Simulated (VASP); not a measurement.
Write the native input for VASP 6.6.1 that does the following.

```yaml
Task: single point
Functional: PBE
Potentials_or_basis: VASP PAW PBE potentials, release 64 (Zr_sv, O)
Cutoff: 600 eV
k_mesh: 6 × 6 × 4
Occupations: gaussian, width 0.05 eV
Spin: non-collinear spin, zero start, spin-orbit coupling
Starting_moments: "[[0.0, 0.0, 0.0], [0.0, 0.0, 0.0], [0.0, 0.0, 0.0], [0.0, 0.0, 0.0], [0.0, 0.0, 0.0], [0.0, 0.0, 0.0]] μB"
Hubbard_terms: Zr d U = 6.0 eV
Dipole_correction: no
Further_INCAR_settings: ALGO = Normal; EDIFF = 1e-06; NBANDS = 64
```

The structure of ZrO2 lies in POSCAR:

```
ZrO2
1.0
    3.6208211003      0.0000000000      0.0000000000
    0.0000000000      3.6208211003      0.0000000000
    0.0000000000      0.0000000000      5.2831522578
Zr O
2 4
Direct
    0.0000000000      0.0000000000      0.0000000000
    0.5000000000      0.5000000000      0.5000000000
    0.0000000000      0.5000000000      0.1928116375
    0.0000000000      0.5000000000      0.6928116375
    0.5000000000      0.0000000000      0.3071883625
    0.5000000000      0.0000000000      0.8071883625
```

These files were run (other wordings do the same):

INCAR

```
SYSTEM = ZrO2
PREC = Accurate
ENCUT = 600
EDIFF = 1E-6
ISMEAR = 0
SIGMA = 0.05
LREAL = .FALSE.
LASPH = .TRUE.
NELM = 200
ALGO = Normal
ISIF = 2
LWAVE = .FALSE.
LCHARG = .FALSE.
LNONCOLLINEAR = .TRUE.
MAGMOM = 0 0 0 0 0 0 0 0 0 0 0 0 0 0 0 0 0 0
LORBIT = 11
LSORBIT = .TRUE.
GGA_COMPAT = .FALSE.
LORBMOM = .TRUE.
LMAXMIX = 4
LDAU = .TRUE.
LDAUTYPE = 2
LDAUL = 2 -1
LDAUU = 6 0
LDAUJ = 0 0
LDAUPRINT = 1
GGA = PE
NBANDS = 64
```

KPOINTS

```
regular mesh
0
G
  6 6 4
  0 0 0
```

Potentials or basis: VASP PAW PBE potentials, release 64 (Zr_sv, O).

The run is started by

```bash
$ cat potpaw_PBE.64/Zr_sv/POTCAR potpaw_PBE.64/O/POTCAR > POTCAR
$ mpirun -np 1 vasp_ncl > vasp.out
```

Results of the run:

The pressure is 13.7 GPa. The largest force is 0.814 eV/Å and the net moment is 0.00 μB per cell. The valence electrons inside the program's atomic spheres are Zr 9.36; O 5.13.

Caveat: the cell stands under pressure.

Wall time 8 min on 1 thread of Oxide Virtual Turin-like Processor, with other jobs on the host, peak memory 0.44 GiB.
